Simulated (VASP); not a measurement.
# AlCo (P4/mmm) in VASP: further runs

AlCo is run at these levels: PBEsol; tasks: single point.

Program: VASP 6.6.1. These are calculated values, not measurements. Logs are shortened: lines on timing, memory, paths and dates and some standing lists are left out, and cuts for length are marked.

### 1 The cell of the first run

The structure is tetragonal, space group P4/mmm (No. 123). Conventional cell: a = 2.819 Å, b = 2.819 Å, c = 2.777 Å, α = 90.00°, β = 90.00°, γ = 90.00°. Al (site symmetry 4/mmm) has 8 Co at 2.43 Å and 6 Al at 2.78 to 2.82 Å within 3.2 Å. Within 3.2 Å of Co (site symmetry 4/mmm) lie 8 Al at 2.43 Å and 6 Co at 2.78 to 2.82 Å.

### 2 Single point, PBEsol (strain +0.000 along x and y, -0.015 along z)

Input file INCAR:

```
SYSTEM = AlCo
PREC = Accurate
ENCUT = 520
EDIFF = 1E-6
ISMEAR = 0
SIGMA = 0.15
LREAL = .FALSE.
LASPH = .TRUE.
NELM = 80
ALGO = Fast
ISIF = 2
LWAVE = .FALSE.
LCHARG = .FALSE.
GGA = PS
NBANDS = 13
```

Input file KPOINTS:

```
regular mesh
0
G
  16 16 16
  0 0 0
```

Input file POSCAR:

```
AlCo
1.0
    2.8194032100      0.0000000000      0.0000000000
    0.0000000000      2.8194032100      0.0000000000
    0.0000000000      0.0000000000      2.7771121618
Al Co
1 1
Direct
    0.0000000000      0.0000000000      0.0000000000
    0.5000000000      0.5000000000      0.5000000000
```

Potentials or basis: VASP PAW PBE potentials, release 64 (Al, Co).

Started as:

```console
cat potpaw_PBE.64/Al/POTCAR potpaw_PBE.64/Co/POTCAR > POTCAR
mpirun -np 1 vasp_std > vasp.out
```

OUTCAR:

```text
SYSTEM = AlCo
   PREC = Accurate
   ENCUT = 520
   EDIFF = 1E-6
   ISMEAR = 0
   LREAL = .FALSE.
   LASPH = .TRUE.
   NELM = 80
   ISIF = 2
   GGA = PS

 ion  position               nearest neighbor table
   1  0.000  0.000  0.000-   2 2.43   2 2.43   2 2.43   2 2.43   2 2.43   2 2.43   2 2.43   2 2.43

   2  0.500  0.500  0.500-   1 2.43   1 2.43   1 2.43   1 2.43   1 2.43   1 2.43   1 2.43   1 2.43

  LATTYP: Found a simple tetragonal cell.
 ALAT       =     2.8194032100
 C/A-ratio  =     0.9850000000

  Lattice vectors:

 A1 = (   2.8194032100,   0.0000000000,   0.0000000000)
 A2 = (   0.0000000000,   2.8194032100,   0.0000000000)
 A3 = (   0.0000000000,   0.0000000000,   2.7771121618)

Analysis of symmetry for initial positions (statically):
=====================================================================
 Subroutine PRICEL returns:
 Original cell was already a primitive cell.

 Routine SETGRP: Setting up the symmetry group for a
 simple tetragonal supercell.

 Subroutine GETGRP returns: Found 16 space group operations
 (whereof 16 operations were pure point group operations)
 out of a pool of 16 trial point group operations.

The static configuration has the point symmetry D_4h.

Analysis of symmetry for dynamics (positions and initial velocities):
=====================================================================
 Subroutine PRICEL returns:
 Original cell was already a primitive cell.

 Routine SETGRP: Setting up the symmetry group for a
 simple tetragonal supercell.

 Subroutine GETGRP returns: Found 16 space group operations
 (whereof 16 operations were pure point group operations)
 out of a pool of 16 trial point group operations.

The dynamic configuration has the point symmetry D_4h.

 Subroutine INISYM returns: Found 16 space group operations
 (whereof 16 operations are pure point group operations),
 and found     1 'primitive' translations

----------------------------------------------------------------------------------------

                                     Primitive cell

  volume of cell :      22.0754

  direct lattice vectors                    reciprocal lattice vectors
     2.819403210  0.000000000  0.000000000     0.354684990  0.000000000  0.000000000
     0.000000000  2.819403210  0.000000000     0.000000000  0.354684990  0.000000000
     0.000000000  0.000000000  2.777112162     0.000000000  0.000000000  0.360086285

  length of vectors
     2.819403210  2.819403210  2.777112162     0.354684990  0.354684990  0.360086285

  position of ions in fractional coordinates (direct lattice)
     0.000000000  0.000000000  0.000000000
     0.500000000  0.500000000  0.500000000
[... 85 lines left out ...]
   POTIM  = 0.5000    time-step for ionic-motion
   TEBEG  =    0.0;   TEEND  =   0.0 temperature during run
   PSTRESS=    0.0 pullay stress
   NELECT =      12.0000    total number of electrons
   NUPDOWN=      -1.0000    fix difference up-down
   EMIN   =  10.00;   EMAX   =-10.00  energy-range for DOS
   EFERMI =   0.00;   METHOD = LEGACY
   ISMEAR =     0;   SIGMA  =   0.15  broadening in eV -4-tet -1-fermi 0-gaus
   EFERMI_NEDOS =   21; number of points for ismear=-14 and -15
   IALGO  =     68    algorithm
   IMIX   =      4    mixing-type and parameters
     AMIX     =   0.40;   BMIX     =  1.00
     AMIX_MAG =   1.60;   BMIX_MAG =  1.00
  volume/ion in A,a.u.               =      11.04        74.49
  Fermi-wavevector in a.u.,A,eV,Ry     =   1.336081  2.524826 24.287913  1.785111
  Thomas-Fermi vector in A             =   2.464735
   LORBIT       =      0    0 simple, 1 ext, 2 COOP (PROOUT), +10 PAW based schemes
   GGA     = PS    functional components
   LHFCALC =     F    Hartree Fock is set to
   AEXX    =    0.0000 exact exchange contribution
   IVDW    =     0    specifies the selected vdW correction
   LEPSILON=     F    determine dielectric tensor
   LRPA    =     F    only Hartree local field effects (RPA)
 non-spin polarized calculation
 RMM-DIIS sequential band-by-band and
 Gauss-broadening in eV      SIGMA  =   0.15
  energy-cutoff  :      520.00
  volume of cell :       22.08
 maximum number of plane-waves:       624
 NGX is ok and might be reduce to    24
   NGX = 11   NGY = 11   NGZ = 11

 number of electron      11.9999999 magnetization

 Free energy of the ion-electron system (eV)
  ---------------------------------------------------
  ext. energy  EPLUGINS =         0.00000000
  ---------------------------------------------------
  free energy    TOTEN  =       -13.07856218 eV

  energy without entropy =      -13.06932190  energy(sigma->0) =      -13.07394204

 E-fermi :  11.0791     XC(G=0): -12.6189

 val. band max:       11.0774088832   @ k =   0.3750   0.3750   0.4375
 cond. band min:      11.0850354555   @ k =   0.5000   0.1875   0.4375
 fundamental gap:      0.0076265723
 Fermi energy:        11.0791430986

 k-point     1 :       0.0000    0.0000    0.0000
  band No.  band energies     occupation
      1      -0.2991      2.00000
      2       7.8773      2.00000
      3       7.9065      2.00000
      4      10.1796      2.00000
      5      10.2436      2.00000
      6      10.2436      2.00000
      7      17.1112      0.00000
      8      17.1112      0.00000
      9      17.6849      0.00000
     10      19.9920      0.00000
     11      20.0896      0.00000
     12      27.1821      0.00000
     13      33.1065      0.00000
[... 354 lines left out ...]
  band No.  band energies     occupation
      1       4.2669      2.00000
      2       4.5000      2.00000
      3       8.5838      2.00000
      4       9.1303      2.00000
      5       9.3912      2.00000
      6      10.2293      2.00000
      7      11.2250      0.16895
      8      18.5527      0.00000
      9      19.7597      0.00000
     10      22.7751      0.00000
     11      23.2887      0.00000
     12      23.6305      0.00000
     13      28.1829      0.00000

 [... further k-points ...]
[... 5 lines left out ...]
  --------------------------------------------------------------------------------------
  -------------------------------------------------------------------------------------
  Total        0.3598674      0.3598674      0.7783571      0.0000000      0.0000000      0.0000000
  in kB       26.1183246     26.1183246     56.4913119      0.0000000      0.0000000      0.0000000
  external PRESSURE =      36.2426537 kB  Pullay stress =       0.0000000 kB

 VOLUME and BASIS-vectors are now :
 -----------------------------------------------------------------------------
  energy-cutoff  :      520.00
  volume of cell :       22.08
      direct lattice vectors                 reciprocal lattice vectors
     2.819403210  0.000000000  0.000000000     0.354684990  0.000000000  0.000000000
     0.000000000  2.819403210  0.000000000     0.000000000  0.354684990  0.000000000
     0.000000000  0.000000000  2.777112162     0.000000000  0.000000000  0.360086285

 POSITION                                       TOTAL-FORCE (eV/Angst)
 -----------------------------------------------------------------------------------
      0.00000      0.00000      0.00000         0.000000      0.000000      0.000000
      1.40970      1.40970      1.38856         0.000000      0.000000      0.000000
 -----------------------------------------------------------------------------------
    total drift:                                0.000000     -0.000000     -0.000000

  FREE ENERGIE OF THE ION-ELECTRON SYSTEM (eV)
  ---------------------------------------------------
  free  energy   TOTEN  =       -13.0785621799 eV

  energy  without entropy=      -13.0693219000  energy(sigma->0) =      -13.07394204
```

OSZICAR:

```text
N       E                     dE             d eps       ncg     rms          rms(c)
DAV:   1     0.362085422252E+02    0.36209E+02   -0.52419E+03 10644   0.982E+02
DAV:   2    -0.133012804121E+02   -0.49510E+02   -0.45102E+02 11060   0.175E+02
DAV:   3    -0.149815765719E+02   -0.16803E+01   -0.16684E+01 12744   0.372E+01
DAV:   4    -0.150063182055E+02   -0.24742E-01   -0.24735E-01 12287   0.408E+00
DAV:   5    -0.150071431651E+02   -0.82496E-03   -0.82494E-03 13255   0.820E-01    0.137E+01
RMM:   6    -0.176868378488E+02   -0.26797E+01   -0.17252E+01 12528   0.538E+01    0.184E+01
RMM:   7    -0.131180103570E+02    0.45688E+01   -0.50689E+00 11320   0.280E+01    0.278E+00
RMM:   8    -0.130919473713E+02    0.26063E-01   -0.34374E-02 11781   0.150E+00    0.117E+00
RMM:   9    -0.130992354902E+02   -0.72881E-02   -0.47843E-02 12820   0.197E+00    0.128E+00
RMM:  10    -0.130785234034E+02    0.20712E-01   -0.19896E-02 12361   0.190E+00    0.149E-01
RMM:  11    -0.130787211362E+02   -0.19773E-03   -0.12453E-03 13998   0.238E-01    0.147E-01
RMM:  12    -0.130785551367E+02    0.16600E-03   -0.36340E-04 14674   0.170E-01    0.276E-02
RMM:  13    -0.130785666486E+02   -0.11512E-04   -0.10059E-04 14013   0.657E-02    0.391E-02
RMM:  14    -0.130785613259E+02    0.53227E-05   -0.17828E-05 14556   0.388E-02    0.797E-03
RMM:  15    -0.130785626399E+02   -0.13140E-05   -0.68691E-06 12386   0.173E-02    0.116E-02
RMM:  16    -0.130785621799E+02    0.46006E-06   -0.82650E-07  7472   0.782E-03
   1 F= -.13078562E+02 E0= -.13073942E+02  d E =-.924028E-02
```

stdout:

```text
POSCAR found type information on POSCAR AlCo
 POSCAR found :  2 types and       2 ions
 scaLAPACK will be used
 -----------------------------------------------------------------------------
|                                                                             |
|                                                                             |
|     You enforced a specific xc type in the INCAR file but a different       |
|     I HOPE YOU KNOW WHAT YOU ARE DOING!                                     |
|                                                                             |
 -----------------------------------------------------------------------------

 LDA part: xc-table for (Slater+PW92), standard interpolation
 POSCAR, INCAR and KPOINTS ok, starting setup
 FFT: planning ... GRIDC
 FFT: planning ... GRID_SOFT
 FFT: planning ... GRID
 WAVECAR not read
 entering main loop
WARNING in EDDRMM: call to ZHEGV failed, returncode =   8  4     13
```

Wall time 2.3 min (1 thread of Intel Xeon 8259CL, shared host); peak memory 0.25 GiB.

Results:

```yaml
Free_energy: -13.0786 eV
Pressure: 3.6 GPa
Band_gap_on_the_k_mesh: zero (bands 6 and 7 overlap by 2.65 eV)
```

Stress tensor (GPa, compression positive):
```
2.61 0.00 0.00
0.00 2.61 0.00
0.00 0.00 5.65
```

Levels at points of the mesh, in eV from the Fermi level:
```tsv
k point	band 4	band 5	band 6	band 7	band 8	band 9
(0.00, 0.00, 0.00)	-0.90	-0.84	-0.84	6.03	6.03	6.61
(0.50, 0.00, 0.00)	-1.83	-1.72	-0.72	0.16	8.48	10.68
(0.50, 0.50, 0.00)	-2.83	-1.52	-1.52	-0.29	2.46	3.70
(0.00, 0.00, 0.50)	-1.82	-1.82	-0.77	0.30	8.49	10.72
(0.50, 0.00, 0.50)	-2.67	-1.61	-1.60	-0.24	2.61	3.85
(0.50, 0.50, 0.50)	-0.24	-0.18	2.36	2.36	2.42	4.61
```

Caveat: the cell differs from its parent crystal (strain +0.000 along x and y, -0.015 along z); the cell stands under pressure; the PAW data sets were made with another functional, which shifts forces and pressure a little; the run has no spin polarisation. Spin polarisation is off, so any magnetic state and its effect on volume and gap are missing.

### 3 Single point, PBEsol (strain -0.015 along x and y, +0.015 along z)

Input file INCAR:

```
SYSTEM = AlCo
ALGO     = Normal         ! electronic algorithm
EDIFF    = 1E-6           ! SCF threshold, eV
ENCUT    = 520            ! plane-wave cutoff, eV
GGA      = PS             ! functional
ISIF     = 2              ! what is computed and relaxed
ISMEAR   = 0              ! smearing method
LASPH    = .TRUE.         ! aspherical terms in the spheres
LCHARG   = .TRUE.         ! write CHGCAR
LELF     = .TRUE.         ! ELF
LREAL    = .FALSE.        ! projectors in reciprocal space
LVHAR    = .TRUE.       
LWAVE    = .FALSE.        ! write WAVECAR
NBANDS   = 13             ! bands
NELM     = 60             ! most SCF steps
PREC     = Accurate       ! precision mode
SIGMA    = 0.15           ! smearing width, eV
```

Input file KPOINTS:

```
k-points
0
G
  16 16 16
  0 0 0
```

Input file POSCAR:

```
AlCo
1.0
    2.7771121618      0.0000000000      0.0000000000
    0.0000000000      2.7771121618      0.0000000000
    0.0000000000      0.0000000000      2.8616942581
Al Co
1 1
Direct
    0.0000000000      0.0000000000      0.0000000000
    0.5000000000      0.5000000000      0.5000000000
```

Potentials or basis: VASP PAW PBE potentials, release 64 (Al, Co).

Started as:

```console
cat potpaw_PBE.64/Al/POTCAR potpaw_PBE.64/Co/POTCAR > POTCAR
mpirun -np 1 vasp_std > vasp.out
```

Run time: 2.5 min. Hardware: 1 thread of Intel Xeon 8259CL, shared host; peak memory 0.24 GiB.

It converged, with:

```
Free energy            : -13.0738 eV
Pressure               : 4.1 GPa
Band gap on the k mesh : zero (bands 6 and 7 overlap by 2.60 eV)
```

Stress tensor (GPa, compression positive):
```
5.60 0.00 0.00
0.00 5.60 0.00
0.00 0.00 0.98
```

Levels at points of the mesh, in eV from the Fermi level:
```csv
k point,band 2,band 3,band 4,band 5,band 6,band 7,band 8,band 9,band 10,band 11
"(0.00, 0.00, 0.00)",-3.19,-3.14,-0.87,-0.87,-0.75,5.51,6.63,6.63,8.85,9.09
"(0.50, 0.00, 0.00)",-6.77,-2.51,-1.92,-1.69,-0.74,0.33,8.49,10.24,11.27,11.75
"(0.50, 0.50, 0.00)",-3.19,-2.59,-2.59,-1.67,-1.67,-0.16,2.78,4.02,12.85,15.79
"(0.00, 0.00, 0.50)",-6.91,-2.57,-1.70,-1.70,-0.65,0.04,8.52,11.18,11.18,12.31
"(0.50, 0.00, 0.50)",-3.26,-2.89,-2.71,-1.51,-1.48,-0.27,2.50,3.73,13.63,16.35
"(0.50, 0.50, 0.50)",-4.11,-4.11,-0.24,-0.13,2.33,2.45,2.45,4.64,5.55,5.55
```

Caveat: the cell differs from its parent crystal (strain -0.015 along x and y, +0.015 along z); the cell stands under pressure; the PAW data sets were made with another functional, which shifts forces and pressure a little; the run has no spin polarisation.
